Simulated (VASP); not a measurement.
# Dy2Ti in VASP: a series of runs, part 2 of 2

VASP 6.6.1.

## (3) Relaxation of cell and atoms, PBE

This run uses another cell than the first one, of 26.20 Å³/atom.

Contents of INCAR:

```
SYSTEM = Dy2Ti
PREC = Accurate
ENCUT = 500
EDIFF = 1E-7
ISMEAR = 0
SIGMA = 0.2
LREAL = .FALSE.
LASPH = .TRUE.
NELM = 200
ALGO = Normal
ISIF = 3
LWAVE = .FALSE.
LCHARG = .FALSE.
GGA = PE
IBRION = 2
NSW = 36
EDIFFG = -0.08
GGA_COMPAT = .FALSE.
NELMIN = 4
LMAXMIX = 6
```

Contents of KPOINTS:

```
Automatic mesh
0
G
  5 5 4
  0 0 0
```

Contents of POSCAR:

```
Dy2Ti
1.0
    4.2985440300      0.0000000000      0.0000000000
   -2.1492720100      3.7226483300      0.0000000000
    0.0000000000      0.0000000000      4.9125964700
Dy Ti
2 1
Direct
    0.6666666700      0.3333333300      0.4876069400
    0.3333333300      0.6666666700      0.4876069400
    0.0000000000      0.0000000000      0.9967861200
```

Potentials or basis: VASP PAW PBE potentials, release 64 (Dy_3, Ti_sv), 4f in core.

Run with:

```
> cat potpaw_PBE.64/Dy_3/POTCAR potpaw_PBE.64/Ti_sv/POTCAR > POTCAR
> mpirun -np 1 vasp_std > vasp.out
```

Wall time 3 min (1 thread of AMD EPYC 9R45 (Zen 5), shared host); peak memory 0.19 GiB.

It converged, with:

| Quantity | Value |
| --- | --- |
| Free energy | -16.0185 eV |
| Relaxed volume | 25.61 Å³/atom |
| Relaxed cell | a = 5.255 Å, b = 5.255 Å, c = 3.212 Å, α = 90.00°, β = 90.00°, γ = 120.00° |
| Space group after relaxing (to 0.1 Å) | P6/mmm (No. 191) |
| Energy gained by relaxing | 1527.1 meV/atom |
| Ionic steps | 10 |
| Pressure after relaxing | 0.0 GPa |
| Largest force after relaxing | 0.047 eV/Å |
| Band gap on the k mesh | zero (bands 15 and 16 overlap by 0.98 eV) |

Forces on the atoms (eV/Å):
```
Dy   0.000  0.000  0.024
Dy   0.000  0.000  0.024
Ti   0.000  0.000 -0.047
```

Stress tensor (GPa, compression positive):
```
 0.07  0.00  0.00
 0.00  0.07  0.00
 0.00  0.00 -0.04
```

Step by step:
| step | energy change (eV) | largest force (eV/Å) | pressure (GPa) | volume (Å³) |
| --- | --- | --- | --- | --- |
| 1 | 0.0000 | 0.0142 | 6.48 | 78.61 |
| 2 | -2.6094 | 0.0028 | -3.31 | 89.17 |
| 3 | -3.9416 | 0.0700 | -8.29 | 96.41 |
| 4 | -3.8655 | 0.0676 | -7.90 | 95.55 |
| 5 | -4.4393 | 0.0737 | 0.39 | 75.99 |
| 6 | -4.5093 | 0.0813 | -2.20 | 80.18 |
| 7 | -4.5102 | 0.0820 | -2.48 | 80.68 |
| 8 | -4.5786 | 0.0740 | 0.56 | 76.12 |
| 9 | -4.5787 | 0.0742 | 0.49 | 76.23 |
| 10 | -4.5813 | 0.0474 | 0.03 | 76.83 |

Final structure:
```
Dy Ti
1.0
     5.25527    0.00000    0.00000
    -2.62764    4.55120    0.00000
     0.00000    0.00000    3.21234
Dy Ti
2 1
Direct
  0.66667 0.33333 0.48948
  0.33333 0.66667 0.48948
  0.00000 0.00000 0.99304
```

Levels at points of the mesh, in eV from the Fermi level:
```
           k point  band 11  band 12  band 13  band 14  band 15  band 16  band 17  band 18  band 19
(0.00, 0.00, 0.00)    -5.11    -1.25    -0.05    -0.05     0.17     0.17     0.60     1.14     1.53
(0.00, 0.00, 0.50)    -1.87    -1.51    -1.51    -0.71    -0.71    -0.69     1.64     1.64     2.53
```

Caveat: the electronic state changed during the relaxation; a cell axis changed by over 15 % at a fixed basis, so the end point is rough; spin-orbit coupling is left out, which moves the levels of the heavy elements; the 4f electrons are frozen in the core, so they carry no moment and show no levels; the relaxation stopped at a loose force limit of 0.08 eV/Å, so its end isn't a converged minimum.

## (4) Relaxation of cell and atoms, PBE

This run uses another cell than the first one, of 26.57 Å³/atom.

Contents of INCAR:

```
PREC = Accurate
ENCUT = 500
EDIFF = 1E-7
ISMEAR = 0
SIGMA = 0.2
LREAL = False
LASPH = True
NELM = 200
ALGO = Normal
ISIF = 3
LWAVE = False
LCHARG = False
GGA = PE
IBRION = 2
NSW = 36
EDIFFG = -0.08
GGA_COMPAT = False
NELMIN = 4
LMAXMIX = 6
```

Contents of KPOINTS:

```
regular mesh
0
Gamma
  5 5 5
```

Contents of POSCAR:

```
Dy2Ti
1.0
    4.7549290200      0.0000000000      0.0000000000
   -2.3774645100      4.1178893200      0.0000000000
    0.0000000000      0.0000000000      4.0702388100
Dy Ti
2 1
Direct
    0.3333333300      0.6666666700      0.0000000000
    0.6666666700      0.3333333300      0.0000000000
    0.0000000000      0.0000000000      0.0000000000
```

Run with:

```
> cat potpaw_PBE.64/Dy_3/POTCAR potpaw_PBE.64/Ti_sv/POTCAR > POTCAR
> mpirun -np 1 vasp_std > vasp.out
```

Run time: 2.4 min. Hardware: 1 thread of AMD EPYC 9R45 (Zen 5), shared host; peak memory 0.18 GiB.

Results (log left out):

| Item | Value |
| --- | --- |
| Free energy | -15.0314 eV |
| Relaxed volume | 26.70 Å³/atom |
| Relaxed cell | a = 5.451 Å, b = 5.451 Å, c = 3.112 Å, α = 90.00°, β = 90.00°, γ = 120.00° |
| Space group after relaxing (to 0.1 Å) | P6/mmm (No. 191) |
| Energy gained by relaxing | 940.3 meV/atom |
| Ionic steps | 9 |
| Pressure after relaxing | 0.2 GPa |
| Band gap on the k mesh | zero (bands 15 and 16 overlap by 0.43 eV) |

Stress tensor (GPa, compression positive):
```
0.15 0.00 0.00
0.00 0.15 0.00
0.00 0.00 0.28
```

Step by step:
```tsv
step	energy change (eV)	largest force (eV/Å)	pressure (GPa)	volume (Å³)
1	0.0000	0.0000	12.49	79.70
2	-2.2449	0.0000	-6.44	102.70
3	-2.2833	0.0000	-4.74	98.58
4	-2.7359	0.0000	-2.88	87.77
5	-2.8036	0.0000	-1.65	83.81
6	-2.7159	0.0000	2.28	75.97
7	-2.8130	0.0000	-1.00	82.11
8	-2.8133	0.0000	-0.84	81.71
9	-2.8208	0.0000	0.19	80.09
```

Final structure:
```
Dy Ti
1.0
     5.45089    0.00000    0.00000
    -2.72544    4.72061    0.00000
     0.00000    0.00000    3.11240
Dy Ti
2 1
Direct
  0.33333 0.66667 0.00000
  0.66667 0.33333 0.00000
  0.00000 0.00000 0.00000
```

Levels at points of the mesh, in eV from the Fermi level:
```
           k point  band 12  band 13  band 14  band 15  band 16  band 17  band 18  band 19
(0.00, 0.00, 0.00)    -0.74    -0.23    -0.23    -0.09     0.17     0.31     0.31     1.86
```

Caveat: the electronic state changed during the relaxation; a cell axis changed by over 15 % at a fixed basis, so the end point is rough; spin-orbit coupling is left out, which moves the levels of the heavy elements; the 4f electrons are frozen in the core, so they carry no moment and show no levels.

## (5) Relaxation of cell and atoms, PBE

This run uses another cell than the first one, of 20.92 Å³/atom.

Contents of INCAR:

```
SYSTEM = Dy2Ti
  PREC = Accurate
  ENCUT = 500
  EDIFF = 1E-7
  ISMEAR = 0
  SIGMA = 0.2
  LREAL = .FALSE.
  LASPH = .TRUE.
  NELM = 200
  ALGO = Normal
  ISIF = 3
  LWAVE = .FALSE.
  LCHARG = .FALSE.
  GGA = PE
  IBRION = 2
  NSW = 36
  EDIFFG = -0.08
  GGA_COMPAT = .FALSE.
  NELMIN = 4
  LMAXMIX = 6
```

Contents of KPOINTS:

```
regular mesh
0
G
  6 6 4
  0 0 0
```

Contents of POSCAR:

```
Dy2Ti
1.0
    4.0128041200      0.0000000000      0.0000000000
   -2.0064020600      3.4751903100      0.0000000000
    0.0000000000      0.0000000000      4.5003713000
Dy Ti
2 1
Direct
    0.3333333300      0.6666666700      0.5000000000
    0.6666666700      0.3333333300      0.5000000000
    0.0000000000      0.0000000000      0.0000000000
```

Run with:

```
> cat potpaw_PBE.64/Dy_3/POTCAR potpaw_PBE.64/Ti_sv/POTCAR > POTCAR
> mpirun -np 1 vasp_std > vasp.out
```

It took 3.5 min on 1 thread of AMD EPYC 9R45 (Zen 5), shared host; peak memory 0.18 GiB.

Results (log left out):

- Free energy: -16.0059 eV
- Relaxed volume: 25.59 Å³/atom
- Relaxed cell: a = 5.266 Å, b = 5.266 Å, c = 3.197 Å, α = 90.00°, β = 90.00°, γ = 120.00°
- Space group after relaxing (to 0.1 Å): P6/mmm (No. 191)
- Energy gained by relaxing: 1966.9 meV/atom
- Ionic steps: 12
- Pressure after relaxing: 0.1 GPa
- Band gap on the k mesh: zero (bands 15 and 16 overlap by 0.94 eV)

Stress tensor (GPa, compression positive):
```
-0.14  0.00  0.00
 0.00 -0.14  0.00
 0.00  0.00  0.48
```

The path:
```tsv
step	energy change (eV)	largest force (eV/Å)	pressure (GPa)	volume (Å³)
1	0.0000	0.0000	30.08	62.76
2	-3.9449	0.0000	-7.43	102.25
3	-3.9181	0.0000	-5.71	96.06
4	-3.9474	0.0000	-6.74	99.50
5	-5.6036	0.0000	-5.69	87.50
6	-5.7984	0.0000	-4.27	84.03
7	-5.6994	0.0000	-0.23	76.60
8	-5.8350	0.0000	-3.05	81.67
9	-5.8338	0.0000	-3.27	82.07
10	-5.8971	0.0000	1.05	75.50
11	-5.9008	0.0000	0.15	76.68
12	-5.9008	0.0000	0.07	76.78
```

Final structure:
```
Dy Ti
1.0
     5.26615    0.00000    0.00000
    -2.63307    4.56062    0.00000
     0.00000    0.00000    3.19704
Dy Ti
2 1
Direct
  0.33333 0.66667 0.50000
  0.66667 0.33333 0.50000
  0.00000 0.00000 0.00000
```

Levels at points of the mesh, in eV from the Fermi level:
| k point | band 12 | band 13 | band 14 | band 15 | band 16 | band 17 | band 18 | band 19 |
| --- | --- | --- | --- | --- | --- | --- | --- | --- |
| (0.00, 0.00, 0.00) | -1.26 | -0.07 | -0.07 | 0.16 | 0.16 | 0.54 | 1.10 | 1.55 |
| (0.50, 0.00, 0.00) | -2.89 | -1.97 | 0.11 | 0.25 | 0.31 | 0.59 | 1.22 | 1.37 |
| (0.00, 0.00, 0.50) | -1.52 | -1.52 | -0.71 | -0.71 | -0.67 | 1.61 | 1.61 | 2.51 |
| (0.50, 0.00, 0.50) | -1.37 | -1.19 | -0.45 | -0.10 | 0.17 | 0.52 | 0.76 | 1.70 |

Caveat: the electronic state changed during the relaxation; the volume moved by over 15 % at a fixed basis, so the end points are rough; spin-orbit coupling is left out, which moves the levels of the heavy elements; the 4f electrons are frozen in the core, so they carry no moment and show no levels. Spin polarisation is off, so any magnetic state and its effect on volume and gap are missing.

## (6) The runs side by side

| task | spin | cell | k mesh | smearing | gap on the mesh (eV) | pressure (GPa) | relaxed volume (Å³/atom) |
| --- | --- | --- | --- | --- | --- | --- | --- |
| single point | collinear | a = 5.197, b = 5.197, c = 3.161 Å, angles 90.0, 90.0, 120.0°, 3 atoms, atomic positions A | 12 × 12 × 12 | gaussian 0.1 eV | none | 2.3 | - |
| relaxation of cell and atoms | off | relaxed from a = 4.299, b = 4.299, c = 4.913 Å, angles 90.0, 90.0, 120.0°, 3 atoms, atomic positions B | 5 × 5 × 4 | gaussian 0.2 eV | none | 0.0 | 25.61 |
| relaxation of cell and atoms | off | relaxed from a = 4.755, b = 4.755, c = 4.070 Å, angles 90.0, 90.0, 120.0°, 3 atoms, atomic positions C | 5 × 5 × 5 | gaussian 0.2 eV | none | 0.2 | 26.70 |
| relaxation of cell and atoms | off | relaxed from a = 4.013, b = 4.013, c = 4.500 Å, angles 90.0, 90.0, 120.0°, 3 atoms, atomic positions A | 6 × 6 × 4 | gaussian 0.2 eV | none | 0.1 | 25.59 |

Alike in all rows: level PBE; potentials or basis VASP PAW PBE potentials, release 64 (Dy_3, Ti_sv), 4f in core; cutoff (eV) 500.

Caveats: spin-orbit coupling is left out, which moves the levels of the heavy elements; the 4f electrons are frozen in the core, so they carry no moment and show no levels; the electronic state changed during the relaxation (at least some runs); a cell axis changed by over 15 % at a fixed basis, so the end point is rough (at least some runs); the magnetic or orbital state may not be the lowest (at least some runs); the relaxation stopped at a loose force limit of 0.08 eV/Å, so its end isn't a converged minimum (at least some runs); the volume moved by over 15 % at a fixed basis, so the end points are rough (at least some runs).

Absolute energies hang on the potentials; compare differences alone.
